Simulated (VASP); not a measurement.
# Pt (P6/mmm) in VASP: relaxation of cell and atoms with PBE

Aim: the relaxation of cell and atoms of Pt with PBE.

Program: VASP 6.6.1. These are calculated values, not measurements. Logs are shortened: lines on timing, memory, paths and dates and some standing lists are left out, and cuts for length are marked.

## (1) The cell of the first run

The structure is hexagonal, space group P6/mmm (No. 191). Conventional cell: a = 3.975 Å, b = 3.975 Å, c = 2.367 Å, α = 90.00°, β = 90.00°, γ = 120.00°. Within 3.1 Å of Pt (site symmetry 6/mmm) lie 14 Pt at 2.37 to 2.58 Å. Within 3.0 Å of Pt (site symmetry -6m2) lie 11 Pt at 2.30 to 2.58 Å.

This isn't the form of Pt at room conditions, which is fcc.

## (2) Relaxation of cell and atoms, PBE, target pressure 260 GPa, at which the enthalpy is minimised

Input file INCAR:

```
ALGO = Normal
EDIFF = 1E-6
EDIFFG = -0.005
ENCUT = 600
GGA = PE
IBRION = 2
ISIF = 3
ISMEAR = -1
LASPH = True
LCHARG = False
LREAL = False
LWAVE = False
NELM = 100
NSW = 32
PREC = Accurate
PSTRESS = 2600.0
SIGMA = 0.05
```

Input file KPOINTS:

```
k-points
0
Gamma
  9 9 13
```

Input file POSCAR:

```
Pt
1.0
    3.9754141545      0.0000000000      0.0000000000
   -1.9877070772      3.4428096484      0.0000000000
    0.0000000000      0.0000000000      2.3672913956
Pt
3
Direct
    0.0000000000      0.0000000000      0.0000000000
    0.3333333333      0.6666666667      0.5000000000
    0.6666666667      0.3333333333      0.5000000000
```

Potentials or basis: VASP PAW PBE potentials, release 64 (Pt).

Started as:

```sh
> cat potpaw_PBE.64/Pt/POTCAR > POTCAR
> mpirun -np 1 vasp_std > vasp.out
```

OUTCAR:

```text
EDIFF = 1E-6
   EDIFFG = -0.005
   ENCUT = 600
   GGA = PE
   IBRION = 2
   ISIF = 3
   ISMEAR = -1
   LASPH = True
   LREAL = False
   NELM = 100
   NSW = 32
   PREC = Accurate
   PSTRESS = 2600.0

 ion  position               nearest neighbor table
   1  0.000  0.000  0.000-   2 2.58   3 2.58   2 2.58   3 2.58   3 2.58   3 2.58   2 2.58   2 2.58
                             3 2.58   3 2.58   2 2.58   2 2.58
   2  0.333  0.667  0.500-   3 2.30   3 2.30   3 2.30   1 2.58   1 2.58   1 2.58   1 2.58   1 2.58
                             1 2.58   3 3.30   3 3.30   3 3.30   3 3.30   3 3.30   3 3.30
   3  0.667  0.333  0.500-   2 2.30   2 2.30   2 2.30   1 2.58   1 2.58   1 2.58   1 2.58   1 2.58
                             1 2.58   2 3.30   2 3.30   2 3.30   2 3.30   2 3.30   2 3.30

  LATTYP: Found a hexagonal cell.
 ALAT       =     3.9754141545
 C/A-ratio  =     0.5954829619

  Lattice vectors:

 A1 = (   3.9754141545,   0.0000000000,   0.0000000000)
 A2 = (  -1.9877070772,   3.4428096484,   0.0000000000)
 A3 = (   0.0000000000,   0.0000000000,   2.3672913956)

Analysis of symmetry for initial positions (statically):
=====================================================================
 Subroutine PRICEL returns:
 Original cell was already a primitive cell.

 Routine SETGRP: Setting up the symmetry group for a
 hexagonal supercell.

 Subroutine GETGRP returns: Found 24 space group operations
 (whereof 24 operations were pure point group operations)
 out of a pool of 24 trial point group operations.

The static configuration has the point symmetry D_6h.

Analysis of symmetry for dynamics (positions and initial velocities):
=====================================================================
 Subroutine PRICEL returns:
 Original cell was already a primitive cell.

 Routine SETGRP: Setting up the symmetry group for a
 hexagonal supercell.

 Subroutine GETGRP returns: Found 24 space group operations
 (whereof 24 operations were pure point group operations)
 out of a pool of 24 trial point group operations.

The dynamic configuration has the point symmetry D_6h.

 Subroutine INISYM returns: Found 24 space group operations
 (whereof 24 operations are pure point group operations),
 and found     1 'primitive' translations

----------------------------------------------------------------------------------------

                                     Primitive cell

  volume of cell :      32.4002

  direct lattice vectors                    reciprocal lattice vectors
     3.975414155  0.000000000  0.000000000     0.251546119  0.145230219  0.000000000
    -1.987707077  3.442809648  0.000000000     0.000000000  0.290460438  0.000000000
     0.000000000  0.000000000  2.367291396     0.000000000  0.000000000  0.422423704

  length of vectors
     3.975414155  3.975414155  2.367291396     0.290460438  0.290460438  0.422423704

  position of ions in fractional coordinates (direct lattice)
     0.000000000  0.000000000  0.000000000
     0.333333333  0.666666667  0.500000000
     0.666666667  0.333333333  0.500000000

  ion indices of the primitive-cell ions
   primitive index   ion index
                 1           1
                 2           2
                 3           3

----------------------------------------------------------------------------------------

 KPOINTS: k-points

Automatic generation of k-mesh.
 Grid dimensions read from file:
 generate k-points for:    9    9   13

 Generating k-lattice:

  Cartesian coordinates                     Fractional coordinates (reciprocal lattice)
     0.027949569  0.016136691  0.000000000     0.111111111 -0.000000000  0.000000000
     0.000000000  0.032273382  0.000000000     0.000000000  0.111111111  0.000000000
     0.000000000  0.000000000  0.032494131     0.000000000  0.000000000  0.076923077

  Length of vectors
     0.032273382  0.032273382  0.032494131

  Shift w.r.t. Gamma in fractional coordinates (k-lattice)
     0.000000000  0.000000000  0.000000000

 Subroutine IBZKPT returns following result:
 ===========================================

 Found     84 irreducible k-points:

 Following reciprocal coordinates:
            Coordinates               Weight
  0.000000  0.000000  0.000000      1.000000
  0.111111  0.000000  0.000000      6.000000
  0.222222 -0.000000  0.000000      6.000000
  0.333333 -0.000000  0.000000      6.000000
  0.444444 -0.000000  0.000000      6.000000
  0.111111  0.111111  0.000000      6.000000
[... 16 lines left out ...]
  0.333333  0.222222  0.076923     24.000000
  0.333333  0.333333  0.076923      4.000000
 [... further k-points ...]
   k-points           NKPTS =     84   k-points in BZ     NKDIM =     84   number of bands    NBANDS=     19
   number of dos      NEDOS =    301   number of ions     NIONS =      3
   total plane-waves  NPLWV =  20480
   dimension x,y,z NGX =    32 NGY =   32 NGZ =   20
   dimension x,y,z NGXF=    64 NGYF=   64 NGZF=   40
   ions per type =               3
   NGX,Y,Z   is equivalent  to a cutoff of  13.38, 13.38, 14.05 a.u.
   NGXF,Y,Z  is equivalent  to a cutoff of  26.76, 26.76, 28.09 a.u.
 SYSTEM =  unknown system
   PREC   = accura    normal or accurate (medium, high low for compatibility)
   ISTART =      0    job   : 0-new  1-cont  2-samecut
   ICHARG =      2    charge: 1-file 2-atom 10-const
   ISPIN  =      1    spin polarized calculation?
   LNONCOLLINEAR =      F non collinear calculations
   LSORBIT =      F    spin-orbit coupling
   LASPH  =      T    aspherical Exc in radial PAW
   ENCUT  =  600.0 eV  44.10 Ry    6.64 a.u.   7.94  7.94  4.73*2*pi/ulx,y,z
   NELM   =    100;   NELMIN=  2; NELMDL= -5     # of ELM steps
   EDIFF  = 0.1E-05   stopping-criterion for ELM
   LREAL  =      F    real-space projection
   EDIFFG = -.5E-02   stopping-criterion for IOM
   NSW    =     32    number of steps for IOM
   IBRION =      2    ionic relax: 0-MD 1-quasi-New 2-CG
   NFREE  =      1    steps in history (QN), initial steepest desc. (CG)
   ISIF   =      3    stress and relaxation
   ISYM   =      2    0-nonsym 1-usesym 2-fastsym
   POTIM  = 0.5000    time-step for ionic-motion
   TEBEG  =    0.0;   TEEND  =   0.0 temperature during run
   PSTRESS= 2600.0 pullay stress
   NELECT =      30.0000    total number of electrons
   NUPDOWN=      -1.0000    fix difference up-down
   EMIN   =  10.00;   EMAX   =-10.00  energy-range for DOS
   EFERMI =   0.00;   METHOD = LEGACY
   ISMEAR =    -1;   SIGMA  =   0.05  broadening in eV -4-tet -1-fermi 0-gaus
   EFERMI_NEDOS =   21; number of points for ismear=-14 and -15
   IALGO  =     38    algorithm
   IMIX   =      4    mixing-type and parameters
     AMIX     =   0.40;   BMIX     =  1.00
     AMIX_MAG =   1.60;   BMIX_MAG =  1.00
  volume/ion in A,a.u.               =      10.80        72.88
  Fermi-wavevector in a.u.,A,eV,Ry     =   1.595633  3.015308 34.641020  2.546043
  Thomas-Fermi vector in A             =   2.693521
   LORBIT       =      0    0 simple, 1 ext, 2 COOP (PROOUT), +10 PAW based schemes
   GGA     = PE    functional components
   LHFCALC =     F    Hartree Fock is set to
   AEXX    =    0.0000 exact exchange contribution
   IVDW    =     0    specifies the selected vdW correction
   LEPSILON=     F    determine dielectric tensor
   LRPA    =     F    only Hartree local field effects (RPA)
 conjugate gradient relaxation of ions
 non-spin polarized calculation
  energy-cutoff  :      600.00
  volume of cell :       32.40
 maximum number of plane-waves:      1095
 NGX is ok and might be reduce to    32

--------------------------------------- Ionic step        1  -------------------------------------------

 number of electron      30.0000001 magnetization

 Free energy of the ion-electron system (eV)
  ---------------------------------------------------
  ext. energy  EPLUGINS =         0.00000000
  ---------------------------------------------------
  free energy    TOTEN  =        -9.35899478 eV

  energy without entropy =       -9.32411712  energy(sigma->0) =       -9.34155595

------------------------ aborting loop because EDIFF is reached ----------------------------------------

  FORCE on cell =-STRESS in cart. coord.  units (eV):
  Direction    XX          YY          ZZ          XY          YZ          ZX
  --------------------------------------------------------------------------------------
  -------------------------------------------------------------------------------------
  Total       52.6654194     52.6654194     52.8241286      0.0000000     -0.0000000     -0.0000000
  in kB     2604.2880527   2604.2880528   2612.1361727      0.0000000     -0.0000000     -0.0000000
  external PRESSURE =       6.9040927 kB  Pullay stress =    2600.0000000 kB
[... 141 lines left out ...]
  enthalpy is  TOTEN    =        43.2197753462 eV   P V=       52.5902855399

--------------------------------------- Ionic step        5  -------------------------------------------

 number of electron      30.0000001 magnetization

 Free energy of the ion-electron system (eV)
  ---------------------------------------------------
  ext. energy  EPLUGINS =         0.00000000
  ---------------------------------------------------
  free energy    TOTEN  =        -9.38618466 eV

  energy without entropy =       -9.35119055  energy(sigma->0) =       -9.36868760

 E-fermi :  18.8577     XC(G=0): -15.5447

 val. band max:       18.8501606477   @ k =   0.3333   0.2222   0.2308
 cond. band min:      18.8621719364   @ k =   0.3333   0.2222   0.3846
 fundamental gap:      0.0120112887
 Fermi energy:        18.8577136697

 k-point     1 :       0.0000    0.0000    0.0000
  band No.  band energies     occupation
      1       4.4977      2.00000
      2       7.7143      2.00000
      3      10.6447      2.00000
      4      11.6455      2.00000
      5      11.6455      2.00000
      6      11.6713      2.00000
[... 11 lines left out ...]
     18      27.1271      0.00000
     19      28.5763      0.00000
[... 489 lines left out ...]
      3       8.1615      2.00000
      4      10.2267      2.00000
      5      10.2267      2.00000
      6      10.9776      2.00000
[... 11 lines left out ...]
     18      18.9686      0.19625
     19      31.8977      0.00000

 [... further k-points ...]
[... 5 lines left out ...]
  --------------------------------------------------------------------------------------
  -------------------------------------------------------------------------------------
  Total       52.6112736     52.6112736     52.6083568      0.0000000      0.0000000      0.0000000
  in kB     2600.2689977   2600.2689978   2600.1248395      0.0000001      0.0000000      0.0000000
  external PRESSURE =       0.2209450 kB  Pullay stress =    2600.0000000 kB
[... 18 lines left out ...]
  FREE ENERGIE OF THE ION-ELECTRON SYSTEM (eV)
  ---------------------------------------------------
  free  energy   TOTEN  =        -9.3861846568 eV

  energy  without entropy=       -9.3511905514  energy(sigma->0) =       -9.36868760

  enthalpy is  TOTEN    =        43.2196462624 eV   P V=       52.6058309192

 reached required accuracy - stopping structural energy minimisation
```

It took 81 s on 1 thread of Intel Xeon Platinum 8488C (Sapphire Rapids), shared host; peak memory 0.2 GiB.

What came out:

- Free energy: -9.3862 eV
- Relaxed volume: 10.81 Å³/atom
- Relaxed cell: a = 3.975 Å, b = 3.975 Å, c = 2.369 Å, α = 90.00°, β = 90.00°, γ = 120.00°
- Space group after relaxing (to 0.1 Å): P6/mmm (No. 191)
- Energy change on relaxing (the run minimises the enthalpy): -9.1 meV/atom
- Ionic steps: 5
- Pressure after relaxing: 260.0 GPa
- Band gap on the k mesh: zero (bands 15 and 16 overlap by 2.41 eV)

The path:
| step | energy change (eV) | largest force (eV/Å) | pressure (GPa) | volume (Å³) |
| --- | --- | --- | --- | --- |
| 1 | 0.0000 | 0.0000 | 260.69 | 32.40 |
| 2 | -0.3494 | 0.0000 | 251.95 | 32.62 |
| 3 | -0.0318 | 0.0000 | 259.90 | 32.42 |
| 4 | -0.0115 | 0.0000 | 260.42 | 32.41 |
| 5 | -0.0272 | 0.0000 | 260.02 | 32.42 |

Final structure:
```
Pt
1.0
     3.97536    0.00000    0.00000
    -1.98768    3.44276    0.00000
     0.00000    0.00000    2.36857
Pt
3
Cartesian
  0.0000 0.0000 0.0000
  0.0000 2.2952 1.1843
  1.9877 1.1476 1.1843
```

Caveat: the cell is relaxed towards a set pressure, so the run minimises the enthalpy, not the energy; spin-orbit coupling is left out, which moves the levels of the heavy elements.
